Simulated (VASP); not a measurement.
# SiRu (d3) (Pm-3m) in VASP: further runs

Runs on SiRu (d3). Level: PBE+D3(BJ). Tasks: single point.

Program: VASP 6.6.1. These are calculated values, not measurements. Logs are shortened: lines on timing, memory, paths and dates and some standing lists are left out, and cuts for length are marked.

## (1) The cell of the first run

The structure is cubic, space group Pm-3m (No. 221). Conventional cell: a = 2.916 Å, b = 2.916 Å, c = 2.916 Å, α = 90.00°, β = 90.00°, γ = 90.00°. Si (site symmetry m-3m) has 8 Ru at 2.53 Å and 6 Si at 2.92 Å within 3.3 Å. Ru (site symmetry m-3m) has 8 Si at 2.53 Å and 6 Ru at 2.92 Å within 3.3 Å.

## (2) Single point, PBE+D3(BJ)

Contents of INCAR:

```
PREC = Accurate
ENCUT = 500
EDIFF = 1E-6
ISMEAR = 0
SIGMA = 0.1
LREAL = False
LASPH = True
NELM = 120
ALGO = Normal
ISIF = 2
LWAVE = False
LCHARG = False
GGA = PE
IVDW = 12
NBANDS = 16
GGA_COMPAT = False
```

Contents of KPOINTS:

```
regular mesh
0
Gamma
  6 6 6
```

Contents of POSCAR:

```
SiRu
1.0
    2.9161240700      0.0000000000      0.0000000000
    0.0000000000      2.9161240700      0.0000000000
    0.0000000000      0.0000000000      2.9161240700
Si Ru
1 1
Direct
    0.5000000000      0.5000000000      0.5000000000
    0.0000000000      0.0000000000      0.0000000000
```

Potentials or basis: VASP PAW PBE potentials, release 64 (Si, Ru_pv).

Command:

```sh
$ cat potpaw_PBE.64/Si/POTCAR potpaw_PBE.64/Ru_pv/POTCAR > POTCAR
$ mpirun -np 1 vasp_std > vasp.out
```

OUTCAR:

```text
PREC = Accurate
   ENCUT = 500
   EDIFF = 1E-6
   ISMEAR = 0
   LREAL = False
   LASPH = True
   NELM = 120
   ISIF = 2
   GGA = PE
   IVDW = 12
 IVDW          = 12

 ion  position               nearest neighbor table
   1  0.500  0.500  0.500-   2 2.53   2 2.53   2 2.53   2 2.53   2 2.53   2 2.53   2 2.53   2 2.53

   2  0.000  0.000  0.000-   1 2.53   1 2.53   1 2.53   1 2.53   1 2.53   1 2.53   1 2.53   1 2.53

  LATTYP: Found a simple cubic cell.
 ALAT       =     2.9161240700

  Lattice vectors:

 A1 = (   2.9161240700,   0.0000000000,   0.0000000000)
 A2 = (   0.0000000000,   2.9161240700,   0.0000000000)
 A3 = (   0.0000000000,   0.0000000000,   2.9161240700)

Analysis of symmetry for initial positions (statically):
=====================================================================
 Subroutine PRICEL returns:
 Original cell was already a primitive cell.

 Routine SETGRP: Setting up the symmetry group for a
 simple cubic supercell.

 Subroutine GETGRP returns: Found 48 space group operations
 (whereof 48 operations were pure point group operations)
 out of a pool of 48 trial point group operations.

The static configuration has the point symmetry O_h .

Analysis of symmetry for dynamics (positions and initial velocities):
=====================================================================
 Subroutine PRICEL returns:
 Original cell was already a primitive cell.

 Routine SETGRP: Setting up the symmetry group for a
 simple cubic supercell.

 Subroutine GETGRP returns: Found 48 space group operations
 (whereof 48 operations were pure point group operations)
 out of a pool of 48 trial point group operations.

The dynamic configuration has the point symmetry O_h .

 Subroutine INISYM returns: Found 48 space group operations
 (whereof 48 operations are pure point group operations),
 and found     1 'primitive' translations

----------------------------------------------------------------------------------------

                                     Primitive cell

  volume of cell :      24.7981

  direct lattice vectors                    reciprocal lattice vectors
     2.916124070  0.000000000  0.000000000     0.342920938  0.000000000  0.000000000
     0.000000000  2.916124070  0.000000000     0.000000000  0.342920938  0.000000000
     0.000000000  0.000000000  2.916124070     0.000000000  0.000000000  0.342920938

  length of vectors
     2.916124070  2.916124070  2.916124070     0.342920938  0.342920938  0.342920938

  position of ions in fractional coordinates (direct lattice)
     0.500000000  0.500000000  0.500000000
     0.000000000  0.000000000  0.000000000

  ion indices of the primitive-cell ions
   primitive index   ion index
                 1           1
                 2           2

----------------------------------------------------------------------------------------

 KPOINTS: regular mesh

Automatic generation of k-mesh.
 Grid dimensions read from file:
 generate k-points for:    6    6    6

 Generating k-lattice:

  Cartesian coordinates                     Fractional coordinates (reciprocal lattice)
     0.057153490  0.000000000  0.000000000     0.166666667  0.000000000  0.000000000
     0.000000000  0.057153490  0.000000000     0.000000000  0.166666667  0.000000000
     0.000000000  0.000000000  0.057153490     0.000000000  0.000000000  0.166666667

  Length of vectors
     0.057153490  0.057153490  0.057153490

  Shift w.r.t. Gamma in fractional coordinates (k-lattice)
     0.000000000  0.000000000  0.000000000

 Subroutine IBZKPT returns following result:
 ===========================================

 Found     20 irreducible k-points:

 Following reciprocal coordinates:
            Coordinates               Weight
  0.000000  0.000000  0.000000      1.000000
  0.166667  0.000000  0.000000      6.000000
  0.333333  0.000000  0.000000      6.000000
  0.500000  0.000000  0.000000      3.000000
  0.166667  0.166667  0.000000     12.000000
  0.333333  0.166667  0.000000     24.000000
[... 12 lines left out ...]
  0.500000  0.500000  0.333333      6.000000
  0.500000  0.500000  0.500000      1.000000
   k-points           NKPTS =     20   k-points in BZ     NKDIM =     20   number of bands    NBANDS=     16
   number of dos      NEDOS =    301   number of ions     NIONS =      2
   total plane-waves  NPLWV =  13824
   dimension x,y,z NGX =    24 NGY =   24 NGZ =   24
   dimension x,y,z NGXF=    48 NGYF=   48 NGZF=   48
   ions per type =               1   1
   NGX,Y,Z   is equivalent  to a cutoff of  13.68, 13.68, 13.68 a.u.
   NGXF,Y,Z  is equivalent  to a cutoff of  27.36, 27.36, 27.36 a.u.
 SYSTEM =  unknown system
   PREC   = accura    normal or accurate (medium, high low for compatibility)
   ISTART =      0    job   : 0-new  1-cont  2-samecut
   ICHARG =      2    charge: 1-file 2-atom 10-const
   ISPIN  =      1    spin polarized calculation?
   LNONCOLLINEAR =      F non collinear calculations
   LSORBIT =      F    spin-orbit coupling
   LASPH  =      T    aspherical Exc in radial PAW
   ENCUT  =  500.0 eV  36.75 Ry    6.06 a.u.   5.32  5.32  5.32*2*pi/ulx,y,z
   NELM   =    120;   NELMIN=  2; NELMDL= -5     # of ELM steps
   EDIFF  = 0.1E-05   stopping-criterion for ELM
   LREAL  =      F    real-space projection
   EDIFFG = 0.1E-04   stopping-criterion for IOM
   NSW    =      0    number of steps for IOM
   IBRION =     -1    ionic relax: 0-MD 1-quasi-New 2-CG
   NFREE  =      0    steps in history (QN), initial steepest desc. (CG)
   ISIF   =      2    stress and relaxation
   ISYM   =      2    0-nonsym 1-usesym 2-fastsym
   POTIM  = 0.5000    time-step for ionic-motion
   TEBEG  =    0.0;   TEEND  =   0.0 temperature during run
   PSTRESS=    0.0 pullay stress
   NELECT =      18.0000    total number of electrons
   NUPDOWN=      -1.0000    fix difference up-down
   EMIN   =  10.00;   EMAX   =-10.00  energy-range for DOS
   EFERMI =   0.00;   METHOD = LEGACY
   ISMEAR =     0;   SIGMA  =   0.10  broadening in eV -4-tet -1-fermi 0-gaus
   EFERMI_NEDOS =   21; number of points for ismear=-14 and -15
   IALGO  =     38    algorithm
   IMIX   =      4    mixing-type and parameters
     AMIX     =   0.40;   BMIX     =  1.00
     AMIX_MAG =   1.60;   BMIX_MAG =  1.00
  volume/ion in A,a.u.               =      12.40        83.67
  Fermi-wavevector in a.u.,A,eV,Ry     =   1.471272  2.780301 29.451737  2.164642
  Thomas-Fermi vector in A             =   2.586428
   LORBIT       =      0    0 simple, 1 ext, 2 COOP (PROOUT), +10 PAW based schemes
   GGA     = PE    functional components
   LHFCALC =     F    Hartree Fock is set to
   AEXX    =    0.0000 exact exchange contribution
   IVDW    =    12    specifies the selected vdW correction
   LEPSILON=     F    determine dielectric tensor
   LRPA    =     F    only Hartree local field effects (RPA)
 non-spin polarized calculation
 Gauss-broadening in eV      SIGMA  =   0.10
  energy-cutoff  :      500.00
  volume of cell :       24.80
 maximum number of plane-waves:       645
 NGX is ok and might be reduce to    24
   NGX = 11   NGY = 11   NGZ = 11

 number of electron      18.0000002 magnetization

 Free energy of the ion-electron system (eV)
  ---------------------------------------------------
  ext. energy  EPLUGINS =         0.00000000
  ---------------------------------------------------
  free energy    TOTEN  =       -15.91291476 eV

  energy without entropy =      -15.90978148  energy(sigma->0) =      -15.91134812

 E-fermi :  13.9272     XC(G=0): -13.2485

 val. band max:       13.8988523381   @ k =   0.5000   0.3333   0.3333
 cond. band min:      14.0841752271   @ k =   0.5000   0.5000   0.0000
 fundamental gap:      0.1853228889
 Fermi energy:        13.9271937385

 k-point     1 :       0.0000    0.0000    0.0000
  band No.  band energies     occupation
      1     -29.4734      2.00000
      2     -29.4734      2.00000
      3     -29.4734      2.00000
      4       0.2447      2.00000
      5       8.2784      2.00000
      6       8.2784      2.00000
[... 8 lines left out ...]
     15      24.3682      0.00000
     16      25.0229      0.00000

 k-point     2 :       0.1667    0.0000    0.0000
  band No.  band energies     occupation
      1     -29.5446      2.00000
      2     -29.4672      2.00000
      3     -29.4672      2.00000
      4       0.7816      2.00000
      5       8.2324      2.00000
      6       8.4922      2.00000
[... 8 lines left out ...]
     15      24.3741      0.00000
     16      27.0540      0.00000

 k-point     3 :       0.3333    0.0000    0.0000
  band No.  band energies     occupation
      1     -29.6848      2.00000
      2     -29.4546      2.00000
      3     -29.4546      2.00000
      4       2.2753      2.00000
      5       7.0276      2.00000
      6       8.9776      2.00000
[... 8 lines left out ...]
     15      24.3758      0.00000
     16      25.8561      0.00000

 k-point     4 :       0.5000    0.0000    0.0000
  band No.  band energies     occupation
      1     -29.7539      2.00000
      2     -29.4483      2.00000
      3     -29.4483      2.00000
      4       4.0194      2.00000
      5       5.1217      2.00000
      6       9.2592      2.00000
[... 8 lines left out ...]
     15      22.8765      0.00000
     16      24.0194      0.00000
[... 248 lines left out ...]
 k-point    18 :       0.5000    0.3333    0.3333
  band No.  band energies     occupation
      1     -29.6986      2.00000
      2     -29.6276      2.00000
      3     -29.6236      2.00000
      4       5.0456      2.00000
      5       7.0062      2.00000
      6       7.0103      2.00000
[... 8 lines left out ...]
     15      22.7320      0.00000
     16      24.3735      0.00000

 k-point    19 :       0.5000    0.5000    0.3333
  band No.  band energies     occupation
      1     -29.6899      2.00000
      2     -29.6899      2.00000
      3     -29.6177      2.00000
      4       5.4308      2.00000
      5       6.7595      2.00000
      6       6.7595      2.00000
[... 8 lines left out ...]
     15      21.5997      0.00000
     16      24.3721      0.00000

 k-point    20 :       0.5000    0.5000    0.5000
  band No.  band energies     occupation
      1     -29.6814      2.00000
      2     -29.6814      2.00000
      3     -29.6814      2.00000
      4       6.3187      2.00000
      5       6.3187      2.00000
      6       6.3187      2.00000
[... 8 lines left out ...]
     15      19.8782      0.00000
     16      24.3664      0.00000

------------------------ aborting loop because EDIFF is reached ----------------------------------------

 Edisp (eV)   -1.17500

 E8    (eV) :    -0.5108

  FORCE on cell =-STRESS in cart. coord.  units (eV):
  Direction    XX          YY          ZZ          XY          YZ          ZX
  --------------------------------------------------------------------------------------
  -------------------------------------------------------------------------------------
  Total      -0.29977    -0.29977    -0.29977     0.00000    -0.00000     0.00000
  in kB     -19.36794   -19.36794   -19.36794     0.00000    -0.00000     0.00000
  external pressure =      -19.37 kB  Pullay stress =        0.00 kB

 VOLUME and BASIS-vectors are now :
 -----------------------------------------------------------------------------
  energy-cutoff  :      500.00
  volume of cell :       24.80
      direct lattice vectors                 reciprocal lattice vectors
     2.916124070  0.000000000  0.000000000     0.342920938  0.000000000  0.000000000
     0.000000000  2.916124070  0.000000000     0.000000000  0.342920938  0.000000000
     0.000000000  0.000000000  2.916124070     0.000000000  0.000000000  0.342920938

 POSITION                                       TOTAL-FORCE (eV/Angst)
 -----------------------------------------------------------------------------------
      1.45806      1.45806      1.45806         0.000000      0.000000      0.000000
      0.00000      0.00000      0.00000         0.000000      0.000000      0.000000
 -----------------------------------------------------------------------------------
    total drift:                               -0.000000      0.000000      0.000000

  FREE ENERGIE OF THE ION-ELECTRON SYSTEM (eV)
  ---------------------------------------------------
  free  energy   TOTEN  =       -17.0879182613 eV

  energy  without entropy=      -17.0847849814  energy(sigma->0) =      -17.08635162
```

It took 4.9 s on 1 thread of Intel Xeon Platinum 8375C at 2.90GHz (Ice Lake), shared host; peak memory 0.15 GiB.

What came out:

| Item | Value |
| --- | --- |
| Free energy | -17.0879 eV |
| Pressure | -1.9 GPa |
| Band gap on the k mesh | zero (band 9 reaches 14.19 eV, above the bottom of band 10 at 13.90 eV) |
| Dispersion energy per atom | -0.588 eV |

Caveat: pairwise dispersion overbinds metals, which lowers pressure and volume.

## (3) Single point, PBE+D3(BJ)

This run uses another cell than the first one, of 12.28 Å³/atom, 0.991 times its volume.

Contents of INCAR:

```
PREC = Accurate ; ENCUT = 500
EDIFF = 1E-6 ; ISMEAR = 0
SIGMA = 0.1 ; LREAL = False
LASPH = True ; NELM = 120
ALGO = Normal ; ISIF = 2
LWAVE = False ; LCHARG = True
GGA = PE ; IVDW = 12
LELF = True ; LVHAR = True
NBANDS = 16 ; GGA_COMPAT = False
```

Contents of KPOINTS:

```
Automatic mesh
0
Gamma
  14 14 14
```

Contents of POSCAR:

```
SiRu
1.0
    2.9069280880      0.0000000000      0.0000000000
    0.0000000000      2.9069280880      0.0000000000
    0.0000000000      0.0000000000      2.9069280880
Si Ru
1 1
Direct
    0.5000000000      0.5000000000      0.5000000000
    0.0000000000      0.0000000000      0.0000000000
```

Potentials or basis: VASP PAW PBE potentials, release 64 (Si, Ru_pv).

Command:

```sh
$ cat potpaw_PBE.64/Si/POTCAR potpaw_PBE.64/Ru_pv/POTCAR > POTCAR
$ mpirun -np 1 vasp_std > vasp.out
```

Run time: 19 s. Hardware: 1 thread of Intel Xeon Platinum 8375C at 2.90GHz (Ice Lake), shared host; peak memory 0.18 GiB.

The run converged. Its results:

* Free energy: -17.0770 eV
* Pressure: 0.0 GPa
* Band gap on the k mesh: zero (band 9 reaches 14.43 eV, above the bottom of band 10 at 13.46 eV)
* Dispersion energy per atom: -0.593 eV

Levels at points of the mesh, in eV from the Fermi level:
| k point | band 5 | band 6 | band 7 | band 8 | band 9 | band 10 | band 11 | band 12 | band 13 | band 14 |
| --- | --- | --- | --- | --- | --- | --- | --- | --- | --- | --- |
| (0.00, 0.00, 0.00) | -5.29 | -5.29 | -1.00 | -1.00 | -1.00 | 2.57 | 2.57 | 2.57 | 9.36 | 9.36 |
| (0.50, 0.00, 0.00) | -8.48 | -4.29 | -3.47 | -3.47 | -0.65 | 1.12 | 5.30 | 8.90 | 8.90 | 9.36 |
| (0.50, 0.50, 0.00) | -4.68 | -4.38 | -4.38 | -2.61 | -2.61 | 0.62 | 3.30 | 4.44 | 5.92 | 10.91 |
| (0.50, 0.50, 0.50) | -7.29 | -7.29 | -3.28 | 0.73 | 0.73 | 2.73 | 2.73 | 2.73 | 6.44 | 6.44 |

Caveat: pairwise dispersion overbinds metals, which lowers pressure and volume.
